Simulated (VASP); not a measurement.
**MnS: single point with PBE**

Crystal: MnS.

```
CELL_PARAMETERS angstrom
0.00000 2.34599 2.34599
2.34599 0.00000 2.34599
2.34599 2.34599 0.00000
ATOMIC_POSITIONS crystal
Mn 0.00000 0.00000 0.00000
S 0.50000 0.50000 0.50000
```

- Program: VASP 6.6.1
- Task: single point
- Functional: PBE
- Potentials or basis: VASP PAW PBE potentials, release 64 (Mn_pv, S)
- Cutoff: 500 eV
- k mesh: 12 × 12 × 12
- Occupations: gaussian, width 0.05 eV
- Spin: no spin polarisation
- Dipole correction: no
- Further INCAR settings: ALGO = Normal; EDIFF = 1e-06; NBANDS = 16

```
Pressure               : 0.2 GPa
Band gap on the k mesh : zero (an odd number of electrons rules out a gap without spin polarisation)
```

Levels at points of the mesh, in eV from the Fermi level:
```
           k point  band 6  band 7  band 8  band 9  band 10  band 11  band 12  band 13
(0.00, 0.00, 0.00)   -1.76   -1.76   -1.68   -1.68    -1.68    -1.51    -1.51     5.48
(0.50, 0.00, 0.00)   -5.00   -5.00   -0.33   -0.33     0.15     3.35     3.35     3.69
(0.50, 0.50, 0.00)   -3.96   -3.96   -3.09   -0.92     0.00     0.00     0.67     3.01
```

Run time: 25 s on 1 thread of AMD EPYC 7R43 64-Core Processor (Zen 3), with other jobs on the host, peak memory 0.12 GiB.

Caveat: the run has no spin polarisation; semilocal functionals often make such compounds metallic where correlation or magnetic order opens a gap, which also shifts bond lengths. Spin polarisation is off, so any magnetic state and its effect on volume and gap are missing.
